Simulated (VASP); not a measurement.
# BaMg7 (P-6m2) in VASP: notebook, part 2 of 3

VASP 6.6.1.

## Step 4: Single point, PBE

This run uses another cell than the first one, of 27.13 Å³/atom.

File INCAR:

```
PREC = Accurate
ENCUT = 520
EDIFF = 1E-6
ISMEAR = -1
SIGMA = 0.05
LREAL = False
LASPH = True
NELM = 80
ALGO = Fast
ISIF = 2
LWAVE = False
LCHARG = False
GGA = PE
NBANDS = 22
```

File KPOINTS:

```
regular mesh
0
Gamma
  5 5 5
```

File POSCAR:

```
BaMg7
1.0
    6.8962767634      0.0000000000      0.0000000000
   -3.4481383816      5.9723508686      0.0000000000
    0.0000000000      0.0000000000      5.2690323501
Ba Mg
1 7
Direct
    0.0000000000      0.0000000000      0.5000000000
    0.6666666667      0.3333333333      0.0000000000
    0.6396500000      0.8198250000      0.0000000000
    0.1801750000      0.8198250000      0.0000000000
    0.1801750000      0.3603500000      0.0000000000
    0.4941580000      0.9883160000      0.5000000000
    0.4941580000      0.5058420000      0.5000000000
    0.0116840000      0.5058420000      0.5000000000
```

Potentials or basis: VASP PAW PBE potentials, release 64 (Ba_sv, Mg).

Command:

```sh
$ cat potpaw_PBE.64/Ba_sv/POTCAR potpaw_PBE.64/Mg/POTCAR > POTCAR
$ mpirun -np 1 vasp_std > vasp.out
```

OUTCAR:

```text
PREC = Accurate
   ENCUT = 520
   EDIFF = 1E-6
   ISMEAR = -1
   LREAL = False
   LASPH = True
   NELM = 80
   ISIF = 2
   GGA = PE

 ion  position               nearest neighbor table
   1  0.000  0.000  0.500-   4 3.40   4 3.40   5 3.40   5 3.40   3 3.40   3 3.40   8 3.45   8 3.45
                             6 3.45   6 3.45   7 3.45   7 3.45
   2  0.667  0.333  0.000-   6 3.34   6 3.34   8 3.34   8 3.34   7 3.34   7 3.34   3 3.45   5 3.45
                             4 3.45   4 3.45   3 3.45   5 3.45
   3  0.640  0.820  0.000-   4 3.17   5 3.17   6 3.23   6 3.23   7 3.23   7 3.23   1 3.40   1 3.40
                             2 3.45   2 3.45
   4  0.180  0.820  0.000-   5 3.17   3 3.17   8 3.23   8 3.23   6 3.23   6 3.23   1 3.40   1 3.40
                             2 3.45   2 3.45
   5  0.180  0.360  0.000-   4 3.17   3 3.17   8 3.23   8 3.23   7 3.23   7 3.23   1 3.40   1 3.40
                             2 3.45   2 3.45
   6  0.494  0.988  0.500-   3 3.23   3 3.23   4 3.23   4 3.23   7 3.33   8 3.33   2 3.34   2 3.34
                             1 3.45   1 3.45   7 3.57   8 3.57
   7  0.494  0.506  0.500-   3 3.23   3 3.23   5 3.23   5 3.23   6 3.33   8 3.33   2 3.34   2 3.34
                             1 3.45   1 3.45   6 3.57   8 3.57
   8  0.012  0.506  0.500-   5 3.23   5 3.23   4 3.23   4 3.23   7 3.33   6 3.33   2 3.34   2 3.34
                             1 3.45   1 3.45   7 3.57   6 3.57

  LATTYP: Found a hexagonal cell.
 ALAT       =     6.8962767634
 C/A-ratio  =     0.7640401525

  Lattice vectors:

 A1 = (   6.8962767634,   0.0000000000,   0.0000000000)
 A2 = (  -3.4481383816,   5.9723508686,   0.0000000000)
 A3 = (   0.0000000000,   0.0000000000,   5.2690323501)

Analysis of symmetry for initial positions (statically):
=====================================================================
 Subroutine PRICEL returns:
 Original cell was already a primitive cell.

 Routine SETGRP: Setting up the symmetry group for a
 hexagonal supercell.

 Subroutine GETGRP returns: Found 12 space group operations
 (whereof 12 operations were pure point group operations)
 out of a pool of 24 trial point group operations.

The static configuration has the point symmetry D_3h.

Analysis of symmetry for dynamics (positions and initial velocities):
=====================================================================
 Subroutine PRICEL returns:
 Original cell was already a primitive cell.

 Routine SETGRP: Setting up the symmetry group for a
 hexagonal supercell.

 Subroutine GETGRP returns: Found 12 space group operations
 (whereof 12 operations were pure point group operations)
 out of a pool of 24 trial point group operations.

The dynamic configuration has the point symmetry D_3h.

 Subroutine INISYM returns: Found 12 space group operations
 (whereof 12 operations are pure point group operations),
 and found     1 'primitive' translations

----------------------------------------------------------------------------------------

                                     Primitive cell

  volume of cell :     217.0156

  direct lattice vectors                    reciprocal lattice vectors
     6.896276763  0.000000000  0.000000000     0.145005781  0.083719127  0.000000000
    -3.448138382  5.972350869  0.000000000     0.000000000  0.167438254  0.000000000
[... 67 lines left out ...]
  0.200000  0.200000  0.400000     12.000000
  0.400000  0.200000  0.400000     12.000000
   k-points           NKPTS =     15   k-points in BZ     NKDIM =     15   number of bands    NBANDS=     22
   number of dos      NEDOS =    301   number of ions     NIONS =      8
   total plane-waves  NPLWV = 116640
   dimension x,y,z NGX =    54 NGY =   54 NGZ =   40
   dimension x,y,z NGXF=   108 NGYF=  108 NGZF=   80
   ions per type =               1   7
   NGX,Y,Z   is equivalent  to a cutoff of  13.02, 13.02, 12.62 a.u.
   NGXF,Y,Z  is equivalent  to a cutoff of  26.04, 26.04, 25.24 a.u.
 SYSTEM =  unknown system
   PREC   = accura    normal or accurate (medium, high low for compatibility)
   ISTART =      0    job   : 0-new  1-cont  2-samecut
   ICHARG =      2    charge: 1-file 2-atom 10-const
   ISPIN  =      1    spin polarized calculation?
   LNONCOLLINEAR =      F non collinear calculations
   LSORBIT =      F    spin-orbit coupling
   LASPH  =      T    aspherical Exc in radial PAW
   ENCUT  =  520.0 eV  38.22 Ry    6.18 a.u.  12.82 12.82  9.80*2*pi/ulx,y,z
   NELM   =     80;   NELMIN=  2; NELMDL= -5     # of ELM steps
   EDIFF  = 0.1E-05   stopping-criterion for ELM
   LREAL  =      F    real-space projection
   EDIFFG = 0.1E-04   stopping-criterion for IOM
   NSW    =      0    number of steps for IOM
   IBRION =     -1    ionic relax: 0-MD 1-quasi-New 2-CG
   NFREE  =      0    steps in history (QN), initial steepest desc. (CG)
   ISIF   =      2    stress and relaxation
   ISYM   =      2    0-nonsym 1-usesym 2-fastsym
   POTIM  = 0.5000    time-step for ionic-motion
   TEBEG  =    0.0;   TEEND  =   0.0 temperature during run
   PSTRESS=    0.0 pullay stress
   NELECT =      24.0000    total number of electrons
   NUPDOWN=      -1.0000    fix difference up-down
   EMIN   =  10.00;   EMAX   =-10.00  energy-range for DOS
   EFERMI =   0.00;   METHOD = LEGACY
   ISMEAR =    -1;   SIGMA  =   0.05  broadening in eV -4-tet -1-fermi 0-gaus
   EFERMI_NEDOS =   21; number of points for ismear=-14 and -15
   IALGO  =     68    algorithm
   IMIX   =      4    mixing-type and parameters
     AMIX     =   0.40;   BMIX     =  1.00
     AMIX_MAG =   1.60;   BMIX_MAG =  1.00
  volume/ion in A,a.u.               =      27.13       183.06
  Fermi-wavevector in a.u.,A,eV,Ry     =   0.785805  1.484957  8.401461  0.617490
  Thomas-Fermi vector in A             =   1.890216
   LORBIT       =      0    0 simple, 1 ext, 2 COOP (PROOUT), +10 PAW based schemes
   GGA     = PE    functional components
   LHFCALC =     F    Hartree Fock is set to
   AEXX    =    0.0000 exact exchange contribution
   IVDW    =     0    specifies the selected vdW correction
   LEPSILON=     F    determine dielectric tensor
   LRPA    =     F    only Hartree local field effects (RPA)
 non-spin polarized calculation
 RMM-DIIS sequential band-by-band and
  energy-cutoff  :      520.00
  volume of cell :      217.02
 maximum number of plane-waves:      5852
 NGX is ok and might be reduce to    54

 number of electron      24.0000000 magnetization

 Free energy of the ion-electron system (eV)
  ---------------------------------------------------
  ext. energy  EPLUGINS =         0.00000000
  ---------------------------------------------------
  free energy    TOTEN  =       -11.73469737 eV

  energy without entropy =      -11.70359100  energy(sigma->0) =      -11.71914419

 E-fermi :   2.3061     XC(G=0):  -8.3386

 val. band max:        2.3013339189   @ k =   0.4000   0.2000   0.4000
 cond. band min:       2.3439546017   @ k =   0.2000   0.0000   0.4000
 fundamental gap:      0.0426206828
 Fermi energy:         2.3061153651

 k-point     1 :       0.0000    0.0000    0.0000
  band No.  band energies     occupation
      1     -25.4547      2.00000
      2     -10.8623      2.00000
      3     -10.8623      2.00000
      4     -10.8130      2.00000
      5      -3.7355      2.00000
      6      -0.2681      2.00000
[... 364 lines left out ...]
     21       5.6234      0.00000
     22       6.3494      0.00000

------------------------ aborting loop because EDIFF is reached ----------------------------------------

  FORCE on cell =-STRESS in cart. coord.  units (eV):
  Direction    XX          YY          ZZ          XY          YZ          ZX
  --------------------------------------------------------------------------------------
  -------------------------------------------------------------------------------------
  Total        0.6600729      0.6600729      0.9726218      0.0000000     -0.0000000     -0.0000000
  in kB        4.8731704      4.8731704      7.1806496      0.0000000     -0.0000000     -0.0000000
  external PRESSURE =       5.6423301 kB  Pullay stress =       0.0000000 kB

 VOLUME and BASIS-vectors are now :
 -----------------------------------------------------------------------------
  energy-cutoff  :      520.00
  volume of cell :      217.02
      direct lattice vectors                 reciprocal lattice vectors
     6.896276763  0.000000000  0.000000000     0.145005781  0.083719127  0.000000000
    -3.448138382  5.972350869  0.000000000     0.000000000  0.167438254  0.000000000
     0.000000000  0.000000000  5.269032350     0.000000000  0.000000000  0.189788169

 POSITION                                       TOTAL-FORCE (eV/Angst)
 -----------------------------------------------------------------------------------
      0.00000      0.00000      2.63452        -0.000000      0.000000     -0.000000
      3.44814      1.99078      0.00000        -0.000000      0.000000     -0.000000
      1.58433      4.89628      0.00000        -0.063154     -0.036462      0.000000
     -1.58433      4.89628      0.00000         0.063154     -0.036462      0.000000
      0.00000      2.15214      0.00000         0.000000      0.072924      0.000000
      0.00000      5.90257      2.63452        -0.000000     -0.010694      0.000000
      1.66364      3.02107      2.63452        -0.009261      0.005347     -0.000000
     -1.66364      3.02107      2.63452         0.009261      0.005347     -0.000000
 -----------------------------------------------------------------------------------
    total drift:                               -0.000000      0.000000     -0.000000

  FREE ENERGIE OF THE ION-ELECTRON SYSTEM (eV)
  ---------------------------------------------------
  free  energy   TOTEN  =       -11.7346973685 eV

  energy  without entropy=      -11.7035910018  energy(sigma->0) =      -11.71914419
```

It took 54 s on 1 thread of Intel Xeon 6975P-C (Granite Rapids), shared host; peak memory 0.36 GiB.

Results:

| Quantity | Value |
| --- | --- |
| Free energy | -11.7347 eV |
| Pressure | 0.6 GPa |
| Largest force | 0.073 eV/Å |
| Band gap on the k mesh | zero (bands 12 and 13 overlap by 1.16 eV) |

Forces on the atoms (eV/Å):
```
Ba   0.000  0.000  0.000
Mg   0.000  0.000  0.000
Mg  -0.063 -0.036  0.000
Mg   0.063 -0.036  0.000
Mg   0.000  0.073  0.000
Mg   0.000 -0.011  0.000
Mg  -0.009  0.005  0.000
Mg   0.009  0.005  0.000
```

Caveat: spin-orbit coupling is left out, which moves the levels of the heavy elements.

## Step 5: Single point, PBE

This run uses another cell than the first one, of 27.68 Å³/atom.

File INCAR:

```
SYSTEM = BaMg7
PREC = Accurate
ENCUT = 520
EDIFF = 1E-6
ISMEAR = -1
SIGMA = 0.05
LREAL = .False.
LASPH = .True.
NELM = 60
ALGO = Normal
ISIF = 2
LWAVE = .False.
LCHARG = .False.
GGA = PE
NBANDS = 22
```

File KPOINTS:

```
regular mesh
0
Gamma
  5 5 5
  0 0 0
```

Changes to POSCAR since step 4:

```diff
@@ -2,5 +2,5 @@
 1.0
-    6.8962767634      0.0000000000      0.0000000000
-   -3.4481383816      5.9723508686      0.0000000000
-    0.0000000000      0.0000000000      5.2690323501
+    6.9428746415      0.0000000000      0.0000000000
+   -3.4714373207      6.0127058148      0.0000000000
+    0.0000000000      0.0000000000      5.3046350000
 Ba Mg
```

Command:

```sh
$ cat potpaw_PBE.64/Ba_sv/POTCAR potpaw_PBE.64/Mg/POTCAR > POTCAR
$ mpirun -np 1 vasp_std > vasp.out
```

It took 43 s on 1 thread of Intel Xeon 6975P-C (Granite Rapids), shared host; peak memory 0.35 GiB.

It converged, with:

- Free energy: -11.7427 eV
- Pressure: 0.0 GPa
- Largest force: 0.086 eV/Å
- Band gap on the k mesh: zero (bands 12 and 13 overlap by 1.14 eV)

Forces on the atoms (eV/Å):
```
Ba   0.000  0.000  0.000
Mg   0.000  0.000  0.000
Mg  -0.074 -0.043  0.000
Mg   0.074 -0.043  0.000
Mg   0.000  0.086  0.000
Mg   0.000 -0.019  0.000
Mg  -0.017  0.010  0.000
Mg   0.017  0.010  0.000
```

Stress tensor (GPa, compression positive):
```
-0.03  0.00  0.00
 0.00 -0.03  0.00
 0.00  0.00  0.13
```

Levels at points of the mesh, in eV from the Fermi level:
| k point | band 9 | band 10 | band 11 | band 12 | band 13 | band 14 | band 15 | band 16 |
| --- | --- | --- | --- | --- | --- | --- | --- | --- |
| (0.00, 0.00, 0.00) | -1.71 | -1.01 | -1.01 | -0.78 | -0.07 | 1.08 | 1.08 | 2.17 |

Caveat: spin-orbit coupling is left out, which moves the levels of the heavy elements.

(Continued in part 3 of 3.)

The gap in the log of VASP goes by the Fermi energy; the results here count the filled bands.